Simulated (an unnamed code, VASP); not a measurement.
One calculation of Ti14W, two programs

```
Ti W
1.0
     5.87871    0.00000    0.00000
    -2.93936    5.09112    0.00000
     0.00000    0.00000    9.29704
Ti W
14 1
Direct
  0.16947 0.33755 0.12398
  0.32641 0.17007 0.87498
  0.17220 0.83278 0.12654
  0.34317 0.63804 0.39026
  0.14897 0.82119 0.62215
  0.33606 0.67233 0.87184
  0.65593 0.33222 0.12487
  0.84222 0.16002 0.37826
  0.64194 0.36147 0.61797
  0.83312 0.18449 0.87284
  0.66556 0.84620 0.12580
  0.83711 0.65928 0.37237
  0.69259 0.86205 0.62692
  0.82914 0.67537 0.87713
  0.33580 0.11757 0.37359
```

Alike in both runs: task single point; functional LDA; k mesh 4 × 4 × 2; occupations methfessel-paxton of order 1, width 0.1 eV; no spin polarisation.

|  | VASP | unnamed code |
| --- | --- | --- |
| version | VASP 6.6.1 | unnamed code |
| potentials or method | VASP PAW LDA potentials, release 64 (Ti_sv, W_sv), cutoff 400 eV | plane-wave PAW DFT |
| valence electrons in the cell | 182 | 182 |

The unnamed code gave:

* rms of the force components (eV/Å): 0.064

Q: Which values does VASP return?

A: rms of the force components (eV/Å): 0.061.

LDA's correlation is that of Perdew and Zunger in VASP and of Perdew and Wang (1992) in the unnamed code.

Neither program's run includes spin-orbit coupling.

Run times:

|  | VASP | unnamed code |
| --- | --- | --- |
| wall time | not given | 14 s |
| run on | 1 core | 8 threads |
| processor | AMD EPYC 9R45 (Zen 5) | Arm Neoverse V1 |
| launch command | `mpirun -np 1 vasp_std > vasp.out` | `dft run input.yaml --threads 8 --pin off --max-ram 19783MiB --backend cpu --events-out ev --progress --plain --runs-dir out` |

Each time is that of a single run on a host shared with other jobs, which can slow it. A time includes anything else that the run computed. The unnamed code was a development build. These times show the scale of the cost.
